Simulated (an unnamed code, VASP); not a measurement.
# Two plane-wave programs on BiTe

```
CELL_PARAMETERS angstrom
4.42200 0.00000 0.00000
-2.21100 3.82956 0.00000
0.00000 0.00000 24.05000
ATOMIC_POSITIONS crystal
Bi 0.00000 0.00000 0.12520
Bi 0.00000 0.00000 0.87480
Bi 0.33333 0.66667 0.29220
Bi 0.66667 0.33333 0.70780
Bi 0.66667 0.33333 0.45930
Bi 0.33333 0.66667 0.54070
Te 0.33333 0.66667 0.05300
Te 0.66667 0.33333 0.94700
Te 0.66667 0.33333 0.21110
Te 0.33333 0.66667 0.78890
Te 0.00000 0.00000 0.36310
Te 0.00000 0.00000 0.63690
```

Alike in both runs: task electric field gradients; functional PBE; k mesh 11 × 11 × 2; occupations fermi-dirac, width 0.02 eV; no spin polarisation.

```csv
,VASP,unnamed code
version,VASP 6.6.1,unnamed code
potentials or method,"VASP PAW PBE potentials, release 64 (Bi_d, Te)","plane-wave PAW, scalar-relativistic"
plane-wave cutoff (eV),520,420
valence electrons in the cell,126,186
```

VASP gave:

* pressure (GPa): 1.6
* traceless stress, the component that is largest in VASP (GPa): -0.37
* rms of the force components (eV/Å): 0.308
* size of Vzz on the site where it differs most (V/Å²): 77.4

Question: What did the unnamed code give for the same quantities?

Answer: Pressure (GPa): 1.6; traceless stress, the component that is largest in VASP (GPa): -0.37; rms of the force components (eV/Å): 0.309; size of Vzz on the site where it differs most (V/Å²): 81.8.

Atom by atom the forces differ by 0.005 eV/Å (rms over components). With one functional, cell and mesh, what is left measures potentials, basis and numerics. VASP's potentials hold 126 valence electrons a cell and the unnamed code's 186, so a difference there can come from the potentials and not from the codes.

Neither program's run includes spin-orbit coupling.

Time and hardware:

|  | VASP | unnamed code |
| --- | --- | --- |
| wall time | not given | 33 s |
| run on | 4 cores (one MPI rank each) | 4 threads |
| processor | AMD EPYC 9R45 (Zen 5) | Intel Xeon Platinum 8259CL (Skylake/Cascade Lake) |
| launch command | `mpirun -np 4 vasp_std > vasp.out` | `dft run input.yaml --threads 4 --pin off --max-ram 8192MiB --backend cpu --events-out ev --progress --plain --runs-dir out` |

Each time is that of a single run on a shared host, so it is rough. A time includes anything else that the run computed. The unnamed code was a development build. These times show the scale of the cost.
